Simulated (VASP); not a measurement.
# KCdCO3F (P1) in VASP: a series of runs

KCdCO3F is run at these levels: PBE; tasks: single point, relaxation of cell and atoms.

All numbers are computed with VASP 6.6.1; they aren't measurements. Logs are shortened: lines on timing, memory, paths and dates and some standing lists are left out, and cuts for length are marked.

### Step 1. The cell of the first run

The typed cell holds 7 atoms: a = 5.141 Å, b = 5.089 Å, c = 4.415 Å, α = 89.60°, β = 90.16°, γ = 120.60°.

### Step 2. Single point, PBE

Input file INCAR:

```
SYSTEM = KCdCO3F
ALGO = Normal ; EDIFF = 1E-6
ENCUT = 520 ; GGA = PE
ISIF = 2 ; ISMEAR = 0
LASPH = .TRUE. ; LCHARG = .TRUE.
LELF = .TRUE. ; LREAL = .FALSE.
LVHAR = .TRUE. ; LWAVE = .FALSE.
NBANDS = 34 ; NELM = 80
PREC = Accurate ; SIGMA = 0.1
```

Input file KPOINTS:

```
k-points
0
G
  4 4 4
  0 0 0
```

Input file POSCAR:

```
KCdCO3F
1.0
    5.1403211170     -0.0198695704      0.1041401027
   -2.5721778717      4.3902439635     -0.0700815736
   -0.1014272786      0.0465134527      4.4139401923
K Cd C O F
1 1 1 3 1
Direct
    0.0166181510     -0.0062896672      0.0004442762
    0.6661058923      0.3226836975      0.5000279610
    0.3214794528      0.6429797237      0.5137757153
    0.1952987717      0.3765573630      0.4976778053
    0.1966431515      0.8039719617      0.4967139823
    0.6017540996      0.8149862542      0.5016769367
    0.6595719809      0.3127268486      0.0223450008
```

Potentials or basis: VASP PAW PBE potentials, release 64 (K_sv, Cd, C, O, F).

Launch:

```
$ cat potpaw_PBE.64/K_sv/POTCAR potpaw_PBE.64/Cd/POTCAR potpaw_PBE.64/C/POTCAR potpaw_PBE.64/O/POTCAR potpaw_PBE.64/F/POTCAR > POTCAR
$ mpirun -np 1 vasp_std > vasp.out
```

OUTCAR:

```text
SYSTEM = KCdCO3F
   EDIFF = 1E-6
   ENCUT = 520
   GGA = PE
   ISIF = 2
   ISMEAR = 0
   LASPH = .TRUE.
   LREAL = .FALSE.
   NELM = 80
   PREC = Accurate

 ion  position               nearest neighbor table
   1  0.017  0.994  0.000-   5 2.73   4 2.77   5 2.77   4 2.77   7 2.85   6 2.87   6 2.88   2 3.62
                             2 3.62   2 3.66   2 3.69   2 3.73   2 3.75
   2  0.666  0.323  0.500-   7 2.11   7 2.31   6 2.43   5 2.51   4 2.57   5 2.58   4 2.59   6 2.69
                             3 2.90   1 3.62   1 3.62   1 3.66   1 3.69   1 3.73   1 3.75
   3  0.321  0.643  0.514-   4 1.17   6 1.25   5 1.27   2 2.90
   4  0.195  0.377  0.498-   3 1.17   2 2.57   2 2.59   1 2.77   1 2.77
   5  0.197  0.804  0.497-   3 1.27   2 2.51   2 2.58   1 2.73   1 2.77
   6  0.602  0.815  0.502-   3 1.25   2 2.43   2 2.69   1 2.87   1 2.88
   7  0.660  0.313  0.022-   2 2.11   2 2.31   1 2.85

  LATTYP: Found a triclinic cell.
 ALAT       =     5.0887378091
 B/A-ratio  =     0.9961587063
 C/A-ratio  =     0.8676710316
 COS(alpha) =     0.0041610528
 COS(beta)  =     0.0069322880
 COS(gamma) =     0.4876340665

  Lattice vectors:

 A1 = (   2.5721778717,  -4.3902439635,   0.0700815736)
 A2 = (  -2.5681432453,  -4.3703743931,  -0.0340585291)
 A3 = (   0.1014272786,  -0.0465134527,  -4.4139401923)

Analysis of symmetry for initial positions (statically):
=====================================================================
 Subroutine PRICEL returns:
 Original cell was already a primitive cell.

 Routine SETGRP: Setting up the symmetry group for a
 triclinic supercell.

 Subroutine GETGRP returns: Found  1 space group operations
 (whereof  1 operations were pure point group operations)
 out of a pool of  2 trial point group operations.

The static configuration has the point symmetry C_1 .

Analysis of symmetry for dynamics (positions and initial velocities):
=====================================================================
 Subroutine PRICEL returns:
 Original cell was already a primitive cell.

 Routine SETGRP: Setting up the symmetry group for a
 triclinic supercell.

 Subroutine GETGRP returns: Found  1 space group operations
 (whereof  1 operations were pure point group operations)
 out of a pool of  2 trial point group operations.

The dynamic configuration has the point symmetry C_1 .

 Subroutine INISYM returns: Found  1 space group operations
 (whereof  1 operations are pure point group operations),
 and found     1 'primitive' translations

----------------------------------------------------------------------------------------

                                     Primitive cell

  volume of cell :      99.4355

  direct lattice vectors                    reciprocal lattice vectors
     5.140321117 -0.019869570  0.104140103     0.194915654  0.114250427  0.003274984
    -2.572177872  4.390243963 -0.070081574     0.000930724  0.228285012 -0.002384247
    -0.101427279  0.046513453  4.413940192    -0.004583956  0.000928993  0.226439826

  length of vectors
     5.141414314  5.088737809  4.415350384     0.225955742  0.228299360  0.226488125

  position of ions in fractional coordinates (direct lattice)
     0.016618151  0.993710333  0.000444276
     0.666105892  0.322683697  0.500027961
     0.321479453  0.642979724  0.513775715
     0.195298772  0.376557363  0.497677805
     0.196643151  0.803971962  0.496713982
     0.601754100  0.814986254  0.501676937
     0.659571981  0.312726849  0.022345001

  ion indices of the primitive-cell ions
   primitive index   ion index
                 1           1
                 2           2
                 3           3
                 4           4
                 5           5
                 6           6
                 7           7

----------------------------------------------------------------------------------------

 KPOINTS: k-points

Automatic generation of k-mesh.
 Grid dimensions read from file:
 generate k-points for:    4    4    4

 Generating k-lattice:

  Cartesian coordinates                     Fractional coordinates (reciprocal lattice)
     0.048728913  0.028562607  0.000818746     0.250000000 -0.000000000  0.000000000
     0.000232681  0.057071253 -0.000596062    -0.000000000  0.250000000  0.000000000
    -0.001145989  0.000232248  0.056609957     0.000000000  0.000000000  0.250000000

  Length of vectors
     0.056488936  0.057074840  0.056622031

  Shift w.r.t. Gamma in fractional coordinates (k-lattice)
     0.000000000  0.000000000  0.000000000

 Subroutine IBZKPT returns following result:
 ===========================================

 Found     36 irreducible k-points:

 Following reciprocal coordinates:
            Coordinates               Weight
  0.000000  0.000000  0.000000      1.000000
  0.250000 -0.000000 -0.000000      2.000000
  0.500000 -0.000000 -0.000000      1.000000
  0.000000  0.250000 -0.000000      2.000000
  0.250000  0.250000 -0.000000      2.000000
  0.500000  0.250000 -0.000000      2.000000
[... 16 lines left out ...]
 -0.000000 -0.250000  0.250000      2.000000
  0.250000 -0.250000  0.250000      2.000000
 [... further k-points ...]
   k-points           NKPTS =     36   k-points in BZ     NKDIM =     36   number of bands    NBANDS=     34
   number of dos      NEDOS =    301   number of ions     NIONS =      7
   total plane-waves  NPLWV =  57600
   dimension x,y,z NGX =    40 NGY =   40 NGZ =   36
   dimension x,y,z NGXF=    80 NGYF=   80 NGZF=   72
   ions per type =               1   1   1   3   1
   NGX,Y,Z   is equivalent  to a cutoff of  12.93, 13.07, 13.55 a.u.
   NGXF,Y,Z  is equivalent  to a cutoff of  25.87, 26.14, 27.11 a.u.
 SYSTEM =  KCdCO3F
   PREC   = accura    normal or accurate (medium, high low for compatibility)
   ISTART =      0    job   : 0-new  1-cont  2-samecut
   ICHARG =      2    charge: 1-file 2-atom 10-const
   ISPIN  =      1    spin polarized calculation?
   LNONCOLLINEAR =      F non collinear calculations
   LSORBIT =      F    spin-orbit coupling
   LASPH  =      T    aspherical Exc in radial PAW
   ENCUT  =  520.0 eV  38.22 Ry    6.18 a.u.   9.56  9.46  8.21*2*pi/ulx,y,z
   NELM   =     80;   NELMIN=  2; NELMDL= -5     # of ELM steps
   EDIFF  = 0.1E-05   stopping-criterion for ELM
   LREAL  =      F    real-space projection
   EDIFFG = 0.1E-04   stopping-criterion for IOM
   NSW    =      0    number of steps for IOM
   IBRION =     -1    ionic relax: 0-MD 1-quasi-New 2-CG
   NFREE  =      0    steps in history (QN), initial steepest desc. (CG)
   ISIF   =      2    stress and relaxation
   ISYM   =      2    0-nonsym 1-usesym 2-fastsym
   POTIM  = 0.5000    time-step for ionic-motion
   TEBEG  =    0.0;   TEEND  =   0.0 temperature during run
   PSTRESS=    0.0 pullay stress
   NELECT =      50.0000    total number of electrons
   NUPDOWN=      -1.0000    fix difference up-down
   EMIN   =  10.00;   EMAX   =-10.00  energy-range for DOS
   EFERMI =   0.00;   METHOD = LEGACY
   ISMEAR =     0;   SIGMA  =   0.10  broadening in eV -4-tet -1-fermi 0-gaus
   EFERMI_NEDOS =   21; number of points for ismear=-14 and -15
   IALGO  =     38    algorithm
   IMIX   =      4    mixing-type and parameters
     AMIX     =   0.40;   BMIX     =  1.00
     AMIX_MAG =   1.60;   BMIX_MAG =  1.00
  volume/ion in A,a.u.               =      14.21        95.86
  Fermi-wavevector in a.u.,A,eV,Ry     =   1.301820  2.460084 23.058283  1.694736
  Thomas-Fermi vector in A             =   2.432929
   LORBIT       =      0    0 simple, 1 ext, 2 COOP (PROOUT), +10 PAW based schemes
   GGA     = PE    functional components
   LHFCALC =     F    Hartree Fock is set to
   AEXX    =    0.0000 exact exchange contribution
   IVDW    =     0    specifies the selected vdW correction
   LEPSILON=     F    determine dielectric tensor
   LRPA    =     F    only Hartree local field effects (RPA)
 non-spin polarized calculation
 Gauss-broadening in eV      SIGMA  =   0.10
  energy-cutoff  :      520.00
  volume of cell :       99.44
 maximum number of plane-waves:      2708
 NGX is ok and might be reduce to    40

 number of electron      50.0000002 magnetization

 Free energy of the ion-electron system (eV)
  ---------------------------------------------------
  ext. energy  EPLUGINS =         0.00000000
  ---------------------------------------------------
  free energy    TOTEN  =       -38.79534123 eV

  energy without entropy =      -38.79534123  energy(sigma->0) =      -38.79534123

 E-fermi :   1.1545     XC(G=0):  -9.3191

 val. band max:        0.6135292044   @ k =   0.0000   0.5000   0.5000
 cond. band min:       2.0349078011   @ k =   0.0000   0.0000   0.0000
 fundamental gap:      1.4213785967
 Fermi energy:         1.1545039068

 k-point     1 :       0.0000    0.0000    0.0000
  band No.  band energies     occupation
      1     -27.7127      2.00000
      2     -22.8344      2.00000
      3     -21.7917      2.00000
      4     -19.6982      2.00000
      5     -18.1422      2.00000
      6     -11.2928      2.00000
[... 26 lines left out ...]
     33      10.5838      0.00000
     34      10.8985      0.00000

 k-point     2 :       0.2500   -0.0000   -0.0000
  band No.  band energies     occupation
      1     -27.7108      2.00000
      2     -22.8189      2.00000
      3     -21.7984      2.00000
      4     -19.7078      2.00000
      5     -18.1640      2.00000
      6     -11.2927      2.00000
[... 26 lines left out ...]
     33      10.2275      0.00000
     34      10.6246      0.00000
[... 775 lines left out ...]
     33      10.4280      0.00000
     34      10.7372      0.00000

 k-point    24 :       0.2500   -0.2500    0.2500
  band No.  band energies     occupation
      1     -27.7072      2.00000
      2     -22.8193      2.00000
      3     -21.7580      2.00000
      4     -19.7046      2.00000
      5     -18.1671      2.00000
      6     -11.3005      2.00000
[... 26 lines left out ...]
     33      10.4854      0.00000
     34      10.8171      0.00000

 [... further k-points ...]

------------------------ aborting loop because EDIFF is reached ----------------------------------------

  FORCE on cell =-STRESS in cart. coord.  units (eV):
  Direction    XX          YY          ZZ          XY          YZ          ZX
  --------------------------------------------------------------------------------------
  -------------------------------------------------------------------------------------
  Total       10.5875367     11.8670316      1.9808681      0.6832799      0.4661291      0.2779298
  in kB      170.5941290    191.2102856     31.9171948     11.0095047      7.5106129      4.4782076
  external PRESSURE =     131.2405365 kB  Pullay stress =       0.0000000 kB

 VOLUME and BASIS-vectors are now :
 -----------------------------------------------------------------------------
  energy-cutoff  :      520.00
  volume of cell :       99.44
      direct lattice vectors                 reciprocal lattice vectors
     5.140321117 -0.019869570  0.104140103     0.194915654  0.114250427  0.003274984
    -2.572177872  4.390243963 -0.070081574     0.000930724  0.228285012 -0.002384247
    -0.101427279  0.046513453  4.413940192    -0.004583956  0.000928993  0.226439826

 POSITION                                       TOTAL-FORCE (eV/Angst)
 -----------------------------------------------------------------------------------
     -2.47062      4.36232     -0.06595        -0.176049     -0.141414      0.017979
      2.54328      1.42668      2.25385         0.000222      0.031422      0.904249
     -0.05346      2.84035      2.25619        -0.838318      7.529947     -1.118636
     -0.01515      1.67245      2.19067         0.163915     -9.191807      0.219008
     -1.10753      3.54883      2.15660        -4.452835      0.162319      0.452902
      0.94604      3.58937      2.21992         5.293578      1.493568      0.666514
      2.58376      1.36088      0.14540         0.009487      0.115966     -1.142016
 -----------------------------------------------------------------------------------
    total drift:                               -0.001529     -0.000616     -0.000620

  FREE ENERGIE OF THE ION-ELECTRON SYSTEM (eV)
  ---------------------------------------------------
  free  energy   TOTEN  =       -38.7953412333 eV

  energy  without entropy=      -38.7953412333  energy(sigma->0) =      -38.79534123
```

Wall time 78 s (1 thread of AMD EPYC 9R45 (Zen 5), shared host); peak memory 0.27 GiB.

What came out:

* Free energy: -38.7953 eV
* Pressure: 13.1 GPa
* Largest force: 9.196 eV/Å
* Band gap on the k mesh: 1.42 eV (least direct gap 1.60 eV)

Forces on the atoms (eV/Å):
```
K   -0.176 -0.141  0.018
Cd   0.000  0.031  0.904
C   -0.838  7.530 -1.119
O    0.164 -9.192  0.219
O   -4.453  0.162  0.453
O    5.294  1.494  0.667
F    0.009  0.116 -1.142
```

Stress tensor (GPa, compression positive):
```
17.06  1.10  0.45
 1.10 19.12  0.75
 0.45  0.75  3.19
```

Levels at points of the mesh, in eV from the valence-band top:
```
           k point  band 21  band 22  band 23  band 24  band 25  band 26  band 27  band 28  band 29  band 30
(0.00, 0.00, 0.00)    -2.67    -2.26    -2.05    -1.56    -0.18     1.42     5.47     6.50     8.08     8.47
(0.50, 0.00, 0.00)    -3.41    -2.39    -2.25    -1.55    -0.52     3.50     5.26     6.33     7.92     9.01
(0.00, 0.50, 0.00)    -3.60    -2.58    -2.24    -1.58    -0.01     3.45     5.46     6.49     7.92     8.89
(0.50, 0.50, 0.00)    -3.38    -2.40    -2.22    -1.54    -0.52     3.43     5.29     6.29     8.05     9.11
(0.00, 0.00, 0.50)    -2.87    -2.22    -2.12    -1.53    -0.16     3.65     4.93     6.19     8.18     8.53
(0.50, 0.00, 0.50)    -2.57    -2.30    -1.87    -1.69    -0.49     4.95     5.99     6.67     7.27     7.68
(0.00, 0.50, 0.50)    -2.83    -2.48    -1.87    -1.52     0.00     4.81     6.32     6.54     7.72     7.93
(0.50, 0.50, 0.50)    -2.69    -2.34    -1.88    -1.67    -0.47     4.93     6.06     6.55     7.27     7.77
```

Caveat: the stress differs along the axes, from 3 to 19 GPa; forces of over 1 eV/Å act on the atoms, so gaps and moduli don't describe the material at rest.

(Part 1 of 2 ends here.)
